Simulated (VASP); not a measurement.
# Sb in VASP: relaxation of the atoms with PBE

Aim: the relaxation of the atoms of Sb with PBE.

Program: VASP 6.6.1. These are calculated values, not measurements. Logs are shortened: lines on timing, memory, paths and dates and some standing lists are left out, and cuts for length are marked.

## (1) The cell of the first run

The cell holds a slab with vacuum, 5 atoms: a = 3.388 Å, b = 4.792 Å, c = 22.777 Å, α = 90.00°, β = 90.00°, γ = 90.00°.

## (2) Relaxation of the atoms, PBE

The input, INCAR:

```
ALGO     = Normal         # electronic algorithm
DIPOL    = 0.5 0.5 0.500
EDIFF    = 1E-7           # SCF threshold, eV
EDIFFG   = -0.01          # ionic threshold
ENCUT    = 520            # plane-wave cutoff, eV
GGA      = PE             # functional
IBRION   = 2              # ionic algorithm
IDIPOL   = 3            
ISIF     = 2              # what is computed and relaxed
ISMEAR   = -1             # smearing method
KPAR     = 4            
LASPH    = T              # aspherical terms in the spheres
LCHARG   = F              # write CHGCAR
LDIPOL   = T            
LREAL    = F              # projectors in reciprocal space
LWAVE    = F              # write WAVECAR
NELM     = 60             # most SCF steps
NSW      = 32             # ionic steps
PREC     = Accurate       # precision mode
SIGMA    = 0.08           # smearing width, eV
```

The input, KPOINTS:

```
k-points
0
Gamma
  10 7 1
```

The input, POSCAR:

```
Sb
1.0
    3.3884663838      0.0000000000      0.0000000000
    0.0000000000      4.7920151155      0.0000000000
    0.0000000000      0.0000000000     22.7769000000
Sb
5
Direct
    0.0000000000      0.0000000000      0.3580768278
    0.5000000000      0.5000000000      0.4126653525
    0.0000000000      0.0000000000      0.5000000036
    0.5000000000      0.5000000000      0.5873346447
    0.0000000000      0.0000000000      0.6419231714
```

Potentials or basis: VASP PAW PBE potentials, release 64 (Sb).

Command:

```sh
$ cat potpaw_PBE.64/Sb/POTCAR > POTCAR
$ mpirun -np 4 vasp_std > vasp.out
```

OUTCAR:

```text
EDIFF = 1E-7
   EDIFFG = -0.01
   ENCUT = 520
   GGA = PE
   IBRION = 2
   ISIF = 2
   ISMEAR = -1
   LASPH = T
   LREAL = F
   NELM = 60
   NSW = 32
   PREC = Accurate

 ion  position               nearest neighbor table
   1  0.000  0.000  0.358-   2 3.19   2 3.19   2 3.19   2 3.19   3 3.23
   2  0.500  0.500  0.413-   1 3.19   1 3.19   1 3.19   1 3.19   3 3.55   3 3.55   3 3.55   3 3.55

   3  0.000  0.000  0.500-   5 3.23   1 3.23   4 3.55   4 3.55   4 3.55   4 3.55   2 3.55   2 3.55
                             2 3.55   2 3.55
   4  0.500  0.500  0.587-   5 3.19   5 3.19   5 3.19   5 3.19   3 3.55   3 3.55   3 3.55   3 3.55

   5  0.000  0.000  0.642-   4 3.19   4 3.19   4 3.19   4 3.19   3 3.23

  LATTYP: Found a simple orthorhombic cell.
 ALAT       =     3.3884663838
 B/A-ratio  =     1.4142135623
 C/A-ratio  =     6.7218905015

  Lattice vectors:

 A1 = (   3.3884663838,   0.0000000000,   0.0000000000)
 A2 = (   0.0000000000,   4.7920151155,   0.0000000000)
 A3 = (   0.0000000000,   0.0000000000,  22.7769000000)

Analysis of symmetry for initial positions (statically):
=====================================================================
 Subroutine PRICEL returns:
 Original cell was already a primitive cell.

 Routine SETGRP: Setting up the symmetry group for a
 simple orthorhombic supercell.

 Subroutine GETGRP returns: Found  8 space group operations
 (whereof  8 operations were pure point group operations)
 out of a pool of  8 trial point group operations.

The static configuration has the point symmetry D_2h.

Analysis of symmetry for dynamics (positions and initial velocities):
=====================================================================
 Subroutine PRICEL returns:
 Original cell was already a primitive cell.

 Routine SETGRP: Setting up the symmetry group for a
 simple orthorhombic supercell.

 Subroutine GETGRP returns: Found  8 space group operations
 (whereof  8 operations were pure point group operations)
 out of a pool of  8 trial point group operations.

The dynamic configuration has the point symmetry D_2h.

 Subroutine INISYM returns: Found  8 space group operations
 (whereof  8 operations are pure point group operations),
 and found     1 'primitive' translations

----------------------------------------------------------------------------------------

                                     Primitive cell

  volume of cell :     369.8418

  direct lattice vectors                    reciprocal lattice vectors
     3.388466384  0.000000000  0.000000000     0.295118761  0.000000000  0.000000000
     0.000000000  4.792015115  0.000000000     0.000000000  0.208680477  0.000000000
     0.000000000  0.000000000 22.776900000     0.000000000  0.000000000  0.043904131

  length of vectors
     3.388466384  4.792015115 22.776900000     0.295118761  0.208680477  0.043904131

  position of ions in fractional coordinates (direct lattice)
     0.000000000  0.000000000  0.358076828
     0.500000000  0.500000000  0.412665352
     0.000000000  0.000000000  0.500000004
     0.500000000  0.500000000  0.587334645
     0.000000000  0.000000000  0.641923171

  ion indices of the primitive-cell ions
   primitive index   ion index
                 1           1
                 2           2
                 3           3
                 4           4
                 5           5

----------------------------------------------------------------------------------------

 KPOINTS: k-points

Automatic generation of k-mesh.
 Grid dimensions read from file:
 generate k-points for:   10    7    1

 Generating k-lattice:

  Cartesian coordinates                     Fractional coordinates (reciprocal lattice)
     0.029511876  0.000000000  0.000000000     0.100000000  0.000000000  0.000000000
     0.000000000  0.029811497  0.000000000     0.000000000  0.142857143  0.000000000
     0.000000000  0.000000000  0.043904131     0.000000000  0.000000000  1.000000000

  Length of vectors
     0.029511876  0.029811497  0.043904131

  Shift w.r.t. Gamma in fractional coordinates (k-lattice)
     0.000000000  0.000000000  0.000000000

 Subroutine IBZKPT returns following result:
 ===========================================

 Found     24 irreducible k-points:

 Following reciprocal coordinates:
            Coordinates               Weight
  0.000000  0.000000  0.000000      1.000000
  0.100000  0.000000  0.000000      2.000000
  0.200000  0.000000  0.000000      2.000000
  0.300000  0.000000  0.000000      2.000000
  0.400000  0.000000  0.000000      2.000000
  0.500000  0.000000  0.000000      1.000000
[... 16 lines left out ...]
  0.400000  0.428571  0.000000      4.000000
  0.500000  0.428571  0.000000      2.000000
   k-points           NKPTS =     24   k-points in BZ     NKDIM =     24   number of bands    NBANDS=     16
   number of dos      NEDOS =    301   number of ions     NIONS =      5
   total plane-waves  NPLWV = 181440
   dimension x,y,z NGX =    28 NGY =   36 NGZ =  180
   dimension x,y,z NGXF=    56 NGYF=   72 NGZF=  360
   ions per type =               5
   NGX,Y,Z   is equivalent  to a cutoff of  13.74, 12.49, 13.14 a.u.
   NGXF,Y,Z  is equivalent  to a cutoff of  27.47, 24.98, 26.28 a.u.
 SYSTEM =  unknown system
   PREC   = accura    normal or accurate (medium, high low for compatibility)
   ISTART =      0    job   : 0-new  1-cont  2-samecut
   ICHARG =      2    charge: 1-file 2-atom 10-const
   ISPIN  =      1    spin polarized calculation?
   LNONCOLLINEAR =      F non collinear calculations
   LSORBIT =      F    spin-orbit coupling
   LASPH  =      T    aspherical Exc in radial PAW
   ENCUT  =  520.0 eV  38.22 Ry    6.18 a.u.   6.30  8.91 42.35*2*pi/ulx,y,z
   NELM   =     60;   NELMIN=  2; NELMDL= -5     # of ELM steps
   EDIFF  = 0.1E-06   stopping-criterion for ELM
   LREAL  =      F    real-space projection
   EDIFFG = -.1E-01   stopping-criterion for IOM
   NSW    =     32    number of steps for IOM
   IBRION =      2    ionic relax: 0-MD 1-quasi-New 2-CG
   NFREE  =      1    steps in history (QN), initial steepest desc. (CG)
   ISIF   =      2    stress and relaxation
   ISYM   =      2    0-nonsym 1-usesym 2-fastsym
   POTIM  = 0.5000    time-step for ionic-motion
   TEBEG  =    0.0;   TEEND  =   0.0 temperature during run
   PSTRESS=    0.0 pullay stress
   NELECT =      25.0000    total number of electrons
   NUPDOWN=      -1.0000    fix difference up-down
   EMIN   =  10.00;   EMAX   =-10.00  energy-range for DOS
   EFERMI =   0.00;   METHOD = LEGACY
   ISMEAR =    -1;   SIGMA  =   0.08  broadening in eV -4-tet -1-fermi 0-gaus
   EFERMI_NEDOS =   21; number of points for ismear=-14 and -15
   IALGO  =     38    algorithm
   IMIX   =      4    mixing-type and parameters
     AMIX     =   0.40;   BMIX     =  1.00
     AMIX_MAG =   1.60;   BMIX_MAG =  1.00
  volume/ion in A,a.u.               =      73.97       499.16
  Fermi-wavevector in a.u.,A,eV,Ry     =   0.666883  1.260226  6.050955  0.444733
  Thomas-Fermi vector in A             =   1.741320
   LORBIT       =      0    0 simple, 1 ext, 2 COOP (PROOUT), +10 PAW based schemes
   GGA     = PE    functional components
   LHFCALC =     F    Hartree Fock is set to
   AEXX    =    0.0000 exact exchange contribution
   IVDW    =     0    specifies the selected vdW correction
   LEPSILON=     F    determine dielectric tensor
   LRPA    =     F    only Hartree local field effects (RPA)
 conjugate gradient relaxation of ions
 non-spin polarized calculation
  energy-cutoff  :      520.00
  volume of cell :      369.84
 maximum number of plane-waves:     10002
 NGX is ok and might be reduce to    28

 number of electron      25.0000000 magnetization

 dipolmoment           0.000000      0.000000     -0.000000 electrons x Angstroem

 Free energy of the ion-electron system (eV)
  ---------------------------------------------------
  ext. energy  EPLUGINS =         0.00000000
  ---------------------------------------------------
  free energy    TOTEN  =       -18.75081717 eV

  energy without entropy =      -18.65757419  energy(sigma->0) =      -18.70419568

 E-fermi :   0.2678     XC(G=0):  -4.4811

 val. band max:        0.2533684125   @ k =   0.3000   0.2857   0.0000
 cond. band min:       0.2708437366   @ k =   0.0000   0.2857   0.0000
 fundamental gap:      0.0174753241
 Fermi energy:         0.2678352259

 k-point     1 :       0.0000    0.0000    0.0000
  band No.  band energies     occupation
      1     -11.9288      2.00000
      2     -11.3456      2.00000
      3      -9.0831      2.00000
      4      -7.1400      2.00000
      5      -6.9665      2.00000
      6      -3.9673      2.00000
[... 8 lines left out ...]
     15       2.2746      0.00000
     16       2.6431      0.00000

 k-point     2 :       0.1000    0.0000    0.0000
  band No.  band energies     occupation
      1     -11.8000      2.00000
      2     -11.2164      2.00000
      3      -8.9655      2.00000
      4      -7.0636      2.00000
      5      -6.9191      2.00000
      6      -3.8262      2.00000
[... 8 lines left out ...]
     15       2.3339      0.00000
     16       2.6683      0.00000

 k-point     3 :       0.2000    0.0000    0.0000
  band No.  band energies     occupation
      1     -11.4159      2.00000
      2     -10.8309      2.00000
      3      -8.6215      2.00000
      4      -6.8844      2.00000
      5      -6.8480      2.00000
      6      -3.4058      2.00000
[... 8 lines left out ...]
     15       1.4407      0.00000
     16       2.3257      0.00000
[... 362 lines left out ...]
 k-point    23 :       0.4000    0.4286    0.0000
  band No.  band energies     occupation
      1      -9.0700      2.00000
      2      -8.4257      2.00000
      3      -8.2779      2.00000
      4      -7.8681      2.00000
      5      -7.1858      2.00000
      6      -4.4883      2.00000
[... 8 lines left out ...]
     15       0.6251      0.02274
     16       1.8391      0.00000

 k-point    24 :       0.5000    0.4286    0.0000
  band No.  band energies     occupation
      1      -8.6541      2.00000
      2      -8.0570      2.00000
      3      -7.9138      2.00000
      4      -7.7478      2.00000
      5      -6.9096      2.00000
      6      -4.8232      2.00000
[... 8 lines left out ...]
     15       0.5412      0.06356
     16       1.5443      0.00000

------------------------ aborting loop because EDIFF is reached ----------------------------------------

 vacuum level on the upper side and lower side of the slab       (xc-potential included)        -0.067        -0.067

  FORCE on cell =-STRESS in cart. coord.  units (eV):
  Direction    XX          YY          ZZ          XY          YZ          ZX
  --------------------------------------------------------------------------------------
  -------------------------------------------------------------------------------------
  Total       -2.6545847     -1.1444292     -0.0644048      0.0000000      0.0000000      0.0000000
  in kB      -11.4998239     -4.9577378     -0.2790054      0.0000000      0.0000000      0.0000000
  external PRESSURE =      -5.5788557 kB  Pullay stress =       0.0000000 kB

 VOLUME and BASIS-vectors are now :
 -----------------------------------------------------------------------------
  energy-cutoff  :      520.00
  volume of cell :      369.84
      direct lattice vectors                 reciprocal lattice vectors
     3.388466384  0.000000000  0.000000000     0.295118761  0.000000000  0.000000000
     0.000000000  4.792015115  0.000000000     0.000000000  0.208680477  0.000000000
     0.000000000  0.000000000 22.776900000     0.000000000  0.000000000  0.043904131

 POSITION                                       TOTAL-FORCE (eV/Angst)
 -----------------------------------------------------------------------------------
      0.00000      0.00000      8.15588         0.000000      0.000000      0.006186
      1.69423      2.39601      9.39924         0.000000      0.000000      0.004802
      0.00000      0.00000     11.38845         0.000000      0.000000      0.000000
      1.69423      2.39601     13.37766         0.000000      0.000000     -0.004802
      0.00000      0.00000     14.62102         0.000000      0.000000     -0.006186
 -----------------------------------------------------------------------------------
    total drift:                                0.000000     -0.000000      0.000003

  FREE ENERGIE OF THE ION-ELECTRON SYSTEM (eV)
  ---------------------------------------------------
  free  energy   TOTEN  =       -18.7508171730 eV

  energy  without entropy=      -18.6575741933  energy(sigma->0) =      -18.70419568

 reached required accuracy - stopping structural energy minimisation

 vacuum level on the upper side and lower side of the slab         4.598         4.598
```

Run time: 1.9 min. Hardware: 4 MPI ranks of Oxide Virtual Turin-like, shared host; peak memory 0.47 GiB.

Results:

* Free energy: -18.7508 eV
* Largest force after relaxing: 0.006 eV/Å
* Band gap on the k mesh: zero (an odd number of electrons rules out a gap without spin polarisation)

Forces on the atoms (eV/Å):
```
Sb   0.000  0.000  0.006
Sb   0.000  0.000  0.005
Sb   0.000  0.000  0.000
Sb   0.000  0.000 -0.005
Sb   0.000  0.000 -0.006
```

Final structure:
```cif
data_structure
_symmetry_space_group_name_H-M 'P 1'
_symmetry_Int_Tables_number 1
_cell_length_a 3.3885
_cell_length_b 4.7920
_cell_length_c 22.7769
_cell_angle_alpha 90.000
_cell_angle_beta 90.000
_cell_angle_gamma 90.000
_cell_volume 369.84
loop_
_atom_site_label
_atom_site_type_symbol
_atom_site_fract_x
_atom_site_fract_y
_atom_site_fract_z
_atom_site_occupancy
Sb1 Sb 0.00000 0.00000 0.35808 1
Sb2 Sb 0.50000 0.50000 0.41267 1
Sb3 Sb 0.00000 0.00000 0.50000 1
Sb4 Sb 0.50000 0.50000 0.58733 1
Sb5 Sb 0.00000 0.00000 0.64192 1
```

Caveat: the relaxation stopped at its first step, so nothing moved; spin-orbit coupling is left out, which moves the levels of the heavy elements; an odd number of electrons without spin polarisation forces a metal; a magnetic or distorted state may lie lower.
